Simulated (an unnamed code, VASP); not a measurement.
As: VASP beside the unnamed code

INCAR

```
SYSTEM = As
PREC     = Accurate       ! precision mode
ENCUT    = 520            ! plane-wave cutoff, eV
EDIFF    = 1E-8           ! SCF threshold, eV
ISMEAR   = -1             ! smearing method
SIGMA    = 0.05           ! smearing width, eV
LREAL    = .FALSE.        ! projectors in reciprocal space
LASPH    = .TRUE.         ! aspherical terms in the spheres
NELM     = 100            ! most SCF steps
ALGO     = Normal         ! electronic algorithm
ISIF     = 2              ! what is computed and relaxed
LWAVE    = .FALSE.        ! write WAVECAR
LCHARG   = .FALSE.        ! write CHGCAR
GGA      = CA             ! functional
LEFG     = .TRUE.       
NBANDS   = 12             ! bands
```

Contents of KPOINTS:

```
regular mesh
0
G
  13 13 13
  0 0 0
```

Contents of POSCAR:

```
As
1.0
    1.8543443235      1.0706061944      3.4386592249
   -1.8543443235      1.0706061944      3.4386592249
    0.0000000000     -2.1412123887      3.4386592249
As
2
Direct
    0.2275400000      0.2275400000      0.2275400000
    0.7724600000      0.7724600000      0.7724600000
```

Input for the unnamed code:

```yaml
crystal:
  lattice:
    - [1.8543443235, 1.0706061944, 3.4386592249]
    - [-1.8543443235, 1.0706061944, 3.4386592249]
    - [0.0, -2.1412123887, 3.4386592249]
  atoms:
    - { symbol: As, position: [0.22754, 0.22754, 0.22754] }
    - { symbol: As, position: [0.77246, 0.77246, 0.77246] }
kpoints:
  mp_grid: { grid: [13, 13, 13] }
scf:
  occupations: { method: fermi_dirac, width: 0.05 }
hamiltonian:
  xc: lda
  pseudopotentials: { kind: all_electron, datasets: crystal }
output:
  forces: true
  stress: true
  eigenvalues: true
  efg: { contact_densities: true }
```

Change from the starting cell: volume scaled by 0.96, crystal datasets.

Alike in both runs: task electric field gradients; functional LDA; k mesh 13 × 13 × 13; occupations fermi-dirac, width 0.05 eV; no spin polarisation.

```csv
,VASP,unnamed code
version,VASP 6.6.1,unnamed code
potentials or method,"VASP PAW LDA potentials, release 64 (As), cutoff 520 eV","all-electron PAW with datasets made for the crystal, scalar-relativistic"
```

The unnamed code gave:

| Quantity | Value |
| --- | --- |
| pressure (GPa) | 1.9 |
| traceless stress, the component that is largest in VASP (GPa) | -1.34 |
| rms of the force components (eV/Å) | 0.199 |
| size of Vzz on the site where it differs most (V/Å²) | 49.5 |

What did VASP give for the same quantities?

Pressure (GPa): 2.4; traceless stress, the component that is largest in VASP (GPa): -1.50; rms of the force components (eV/Å): 0.246; size of Vzz on the site where it differs most (V/Å²): 46.0.

LDA's correlation is that of Perdew and Zunger in VASP and of Perdew and Wang (1992) in the unnamed code. Atom by atom the forces differ by 0.047 eV/Å (rms over components). The unnamed code ran all-electron here, and VASP with PAW potentials.

Run times:

|  | VASP | unnamed code |
| --- | --- | --- |
| wall time | not given | 12 s |
| run on | 1 core | 1 thread |
| processor | AMD EPYC 9R45 (Zen 5) | Arm Neoverse V1 |
| launch command | `mpirun -np 1 vasp_std > vasp.out` | `dft run input.yaml --threads 1 --pin off --max-ram 3072MiB --backend cpu --events-out ev --progress --plain --runs-dir out` |

Each run was timed once on a shared host, so it is rough. A time includes anything else that the run computed. The unnamed code was a development build. These times show the scale of the cost.
